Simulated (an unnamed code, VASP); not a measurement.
**One calculation of P, two programs**

The input INCAR:

```
ALGO = Normal
EDIFF = 1E-6
ENCUT = 520
GGA = PE
ISIF = 2
ISMEAR = 0
LASPH = True
LCHARG = False
LREAL = False
LWAVE = False
NBANDS = 14
NELM = 100
PREC = Accurate
SIGMA = 0.1
```

The input KPOINTS:

```
k-points
0
Gamma
  8 8 8
```

File POSCAR:

```
P
1.0
   -1.7280705800      1.7280705800      4.2764094100
    1.7280705800     -1.7280705800      4.2764094100
    1.7280705800      1.7280705800     -4.2764094100
P
3
Direct
    0.3798992300      0.3798992300      0.0000000000
    0.7500000000      0.2500000000      0.5000000000
    0.6201007700      0.6201007700      0.0000000000
```

Input for the unnamed code:

```yaml
crystal:
  lattice:
    - [-1.72807058, 1.72807058, 4.27640941]
    - [1.72807058, -1.72807058, 4.27640941]
    - [1.72807058, 1.72807058, -4.27640941]
  atoms:
    - { symbol: P, position: [0.37989923, 0.37989923, 0.0] }
    - { symbol: P, position: [0.75, 0.25, 0.5] }
    - { symbol: P, position: [0.62010077, 0.62010077, 0.0] }
basis:
  ecutwfc: 420
kpoints:
  mp_grid: { grid: [8, 8, 8] }
hamiltonian:
  xc: pbe
scf:
  occupations: { method: gaussian, width: 0.1 }
  lower_state_search: "off"
output:
  forces: true
  stress: true
  eigenvalues: true
```

Alike in both runs: task single point; functional PBE; k mesh 8 × 8 × 8; occupations gaussian, width 0.1 eV; no spin polarisation.

```csv
,VASP,unnamed code
version,VASP 6.6.1,unnamed code
potentials or method,"VASP PAW PBE potentials, release 64 (P)","scalar-relativistic, plane waves, PAW"
plane-wave cutoff (eV),520,420
valence electrons in the cell,15,15
```

|  | VASP | unnamed code | unnamed code less VASP |
| --- | --- | --- | --- |
| gap on the k mesh at the Fermi level (eV) | none | none | - |
| pressure (GPa) | 23.6 | 24.2 | +0.60 |
| traceless stress, the component that is largest in VASP (GPa) | -3.86 | -3.63 | +0.234 |
| rms of the force components (eV/Å) | 0.586 | 0.585 | -0.0006 |

Atom by atom the forces differ by 0.001 eV/Å (rms over components). A gap of «none» marks a metal or a gap that the smearing closes. The functional is the same, so the differences come from potentials, cutoffs and numerics.

Run times:

- unnamed code: 4.8 s of wall time on 1 thread of an Arm Neoverse V1, started by `dft run input.yaml --threads 1 --pin off --max-ram 2560MiB --backend cpu --events-out ev --progress --plain --runs-dir out`.

Each run was timed once on a shared host, so it is rough. A run may also have computed things that aren't shown. The unnamed code was a development build. These times show the scale of the cost.
